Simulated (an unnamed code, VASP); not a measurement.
# TlBr in VASP and in the unnamed code

The input INCAR:

```
SYSTEM = TlBr
ALGO = Normal
EDIFF = 1E-6
ENCUT = 500
GGA = PE
GGA_COMPAT = .FALSE.
ISIF = 2
ISMEAR = 0
LASPH = .TRUE.
LCHARG = .TRUE.
LELF = .TRUE.
LREAL = .FALSE.
LVHAR = .TRUE.
LWAVE = .FALSE.
NBANDS = 17
NELM = 120
PREC = Accurate
SIGMA = 0.028999999999999998
```

KPOINTS

```
k-points
0
G
  7 7 7
  0 0 0
```

The input POSCAR:

```
TlBr
1.0
    3.9800000000      0.0000000000      0.0000000000
    0.0000000000      3.9800000000      0.0000000000
    0.0000000000      0.0000000000      3.9800000000
Tl Br
1 1
Direct
    0.0000000000      0.0000000000      0.0000000000
    0.5000000000      0.5000000000      0.5000000000
```

The input input.yaml:

```yaml
crystal:
  lattice:
    - [3.98, 0.0, 0.0]
    - [0.0, 3.98, 0.0]
    - [0.0, 0.0, 3.98]
  atoms:
    - { symbol: Tl, position: [0.0, 0.0, 0.0] }
    - { symbol: Br, position: [0.5, 0.5, 0.5] }
kpoints:
  mp_grid: { grid: [7, 7, 7] }
scf:
  occupations: { method: gaussian, width: 0.029 }
hamiltonian:
  xc: pbe
  pseudopotentials: { kind: all_electron, lapw: { basis_error: 0.001 } }
output:
  forces: true
  stress: true
  eigenvalues: true
```

Alike in both runs: task single point; functional PBE; k mesh 7 × 7 × 7; occupations gaussian, width 0.029 eV; no spin polarisation.

|  | VASP | unnamed code |
| --- | --- | --- |
| version | VASP 6.6.1 | unnamed code |
| potentials or method | VASP PAW PBE potentials, release 64 (Tl_d, Br), cutoff 500 eV | all-electron LAPW, scalar-relativistic |

VASP gave:

- gap on the k mesh at the Fermi level (eV): 2.30
- least direct gap on the mesh (eV): 2.30
- pressure (GPa): 1.2

Q: Estimate the unnamed code's values.

A: gap on the k mesh at the Fermi level (eV): 2.29; least direct gap on the mesh (eV): 2.29; pressure (GPa): 1.2.

The unnamed code ran all-electron here, and VASP with PAW potentials.

Neither program's run includes spin-orbit coupling.

Cost of the runs:

|  | VASP | unnamed code |
| --- | --- | --- |
| wall time | not given | 4.1 s |
| run on | 1 core | 1 thread |
| processor | Intel Xeon 8259CL | Intel Xeon Platinum 8488C (Sapphire Rapids) |
| launch command | `mpirun -np 1 vasp_std > vasp.out` | `dft run input.yaml --threads 1 --pin off --max-ram 3072MiB --backend cpu --events-out ev --progress --plain --runs-dir out` |

Each run was timed once on a shared host, so it is rough. A time includes anything else that the run computed. The unnamed code was a development build. These times show the scale of the cost.
